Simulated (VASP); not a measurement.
# Sr3AlInSn2 (P1) in VASP: a series of runs, part 2 of 2

VASP 6.6.1. The steps go on from the part before.

### Step 4. Single point, PBE

Contents of INCAR:

```
ALGO     = Normal         # electronic algorithm
EDIFF    = 1E-6           # SCF threshold, eV
ENCUT    = 400            # plane-wave cutoff, eV
GGA      = PE             # functional
GGA_COMPAT= False        
ISIF     = 2              # what is computed and relaxed
ISMEAR   = -1             # smearing method
LASPH    = True           # aspherical terms in the spheres
LCHARG   = False          # write CHGCAR
LREAL    = False          # projectors in reciprocal space
LWAVE    = False          # write WAVECAR
NBANDS   = 46             # bands
NELM     = 120            # most SCF steps
PREC     = Accurate       # precision mode
SIGMA    = 0.1            # smearing width, eV
```

Contents of KPOINTS:

```
k-points
0
Gamma
  3 3 2
```

Contents of POSCAR:

```
Sr3AlInSn2
1.0
   -0.0006740000     -0.0630760000      4.9599940000
    4.6150540000     -0.0185410000     -0.0006090000
    2.2667640000     10.2535520000     -2.6065740000
Sn Al In Sr
2 1 1 3
Direct
    0.3602284036      0.6525851402      0.7177721777
    0.6046502709      0.3552282927      0.2879597439
    0.4461419083      0.0608659073      0.8764305639
    0.5642404443      0.9344859646      0.1337188649
    0.0077744889      0.5381829859      0.9955415289
    0.1961013230      0.8057566847      0.3659165938
    0.8337331702      0.2109741973      0.6562944457
```

Potentials or basis: VASP PAW PBE potentials, release 64 (Sn_d, Al, In_d, Sr_sv).

Command:

```bash
cat potpaw_PBE.64/Sn_d/POTCAR potpaw_PBE.64/Al/POTCAR potpaw_PBE.64/In_d/POTCAR potpaw_PBE.64/Sr_sv/POTCAR > POTCAR
mpirun -np 1 vasp_std > vasp.out
```

OUTCAR:

```text
EDIFF = 1E-6
   ENCUT = 400
   GGA = PE
   ISIF = 2
   ISMEAR = -1
   LASPH = True
   LREAL = False
   NELM = 120
   PREC = Accurate

 ion  position               nearest neighbor table
   1  0.360  0.653  0.718-   3 2.76   3 2.88   7 3.33   7 3.39   7 3.51   7 3.56   6 3.60   5 3.75
                             5 3.79
   2  0.605  0.355  0.288-   4 2.79   4 2.82   6 3.28   6 3.35   6 3.62   6 3.69   5 3.69   7 3.77
                             5 4.10
   3  0.446  0.061  0.876-   4 2.63   1 2.76   1 2.88   7 3.32   7 3.39   5 3.49   5 3.51   5 3.69
                             5 3.72
   4  0.564  0.934  0.134-   3 2.63   2 2.79   2 2.82   6 3.42   6 3.45   5 3.50   5 3.63   5 3.72
                             5 3.85
   5  0.008  0.538  0.996-   3 3.49   4 3.50   3 3.51   4 3.63   3 3.69   2 3.69   4 3.72   3 3.72
                             1 3.75   1 3.79   4 3.85   2 4.10   7 4.14   7 4.19   6 4.31   6 4.57
   6  0.196  0.806  0.366-   2 3.28   2 3.35   4 3.42   4 3.45   1 3.60   2 3.62   2 3.69   5 4.31
                             7 4.34   7 4.47   7 4.56   5 4.57   7 4.68
   7  0.834  0.211  0.656-   3 3.32   1 3.33   1 3.39   3 3.39   1 3.51   1 3.56   2 3.77   5 4.14
                             5 4.19   6 4.34   6 4.47   6 4.56   6 4.68

  LATTYP: Found a triclinic cell.
 ALAT       =    10.8197863041
[... 190 lines left out ...]
      2     -31.6155      2.00000
      3     -31.6083      2.00000
      4     -16.7352      2.00000
      5     -16.7125      2.00000
      6     -16.6701      2.00000
[... 479 lines left out ...]
     45       7.8000      0.00000
     46       8.0647      0.00000

------------------------ aborting loop because EDIFF is reached ----------------------------------------

  FORCE on cell =-STRESS in cart. coord.  units (eV):
  Direction    XX          YY          ZZ          XY          YZ          ZX
  --------------------------------------------------------------------------------------
  -------------------------------------------------------------------------------------
  Total        1.9245942     -0.0452503      1.1277531      0.7975255      0.1434073     -0.0094301
  in kB       13.1685165     -0.3096128      7.7163462      5.4568527      0.9812256     -0.0645227
  external PRESSURE =       6.8584166 kB  Pullay stress =       0.0000000 kB

 VOLUME and BASIS-vectors are now :
 -----------------------------------------------------------------------------
  energy-cutoff  :      400.00
  volume of cell :      234.16
      direct lattice vectors                 reciprocal lattice vectors
    -0.000674000 -0.063076000  4.959994000     0.000233058  0.051366988  0.202266410
     4.615054000 -0.018541000 -0.000609000     0.216489242 -0.048007234 -0.000581088
     2.266764000 10.253552000 -2.606574000     0.000392901  0.097756360  0.001243216

 POSITION                                       TOTAL-FORCE (eV/Angst)
 -----------------------------------------------------------------------------------
      4.63849      7.32489     -0.08459         0.046743      0.322068      0.081023
      2.29173      2.90788      2.24826         0.035571      0.619027      0.366993
      2.26726      8.95726     -0.07166         0.364301     -0.262869      0.027741
      4.61543      1.31818      2.44951         0.050543     -0.577852      0.159686
      4.74040     10.19737     -2.55672        -0.355694      0.007739     -0.101075
      4.54793      3.72464      0.01838         0.194247      0.302722     -0.425263
      2.46076      6.67285      2.42450        -0.335711     -0.410836     -0.109104
 -----------------------------------------------------------------------------------
    total drift:                               -0.001024     -0.001756     -0.000592

  FREE ENERGIE OF THE ION-ELECTRON SYSTEM (eV)
  ---------------------------------------------------
  free  energy   TOTEN  =       -22.0964671271 eV

  energy  without entropy=      -21.9697192090  energy(sigma->0) =      -22.03309317
```

Run time: 71 s. Hardware: 1 thread of Intel Xeon 8481C, shared host; peak memory 0.28 GiB.

Results:

* Free energy: -22.0965 eV
* Pressure: 0.7 GPa
* Largest force: 0.721 eV/Å
* Band gap on the k mesh: zero (bands 37 and 38 overlap by 0.19 eV)

Forces on the atoms (eV/Å):
```
Sn   0.047  0.322  0.081
Sn   0.036  0.619  0.367
Al   0.364 -0.263  0.028
In   0.051 -0.578  0.160
Sr  -0.356  0.008 -0.101
Sr   0.194  0.303 -0.425
Sr  -0.336 -0.411 -0.109
```

Caveat: the k points lie up to 0.46 Å⁻¹ apart; spin-orbit coupling is left out, which moves the levels of the heavy elements.

### Step 5. Overview

| cell | gap on the mesh (eV) | pressure (GPa) | largest force (eV/Å) |
| --- | --- | --- | --- |
| as given, atomic positions A | none | 0.5 | 0.97 |
| as given, atomic positions B | none | 0.6 | 0.86 |
| as given, atomic positions C | none | 0.7 | 0.72 |

Alike in all rows: task single point; level PBE; potentials or basis VASP PAW PBE potentials, release 64 (Sn_d, Al, In_d, Sr_sv); no spin polarisation; k mesh 3 × 3 × 2; cutoff (eV) 400; smearing fermi-dirac 0.1 eV.

Caveats: all runs use coarse meshes; spin-orbit coupling is left out, which moves the levels of the heavy elements.

Absolute energies hang on the potentials; compare differences alone.
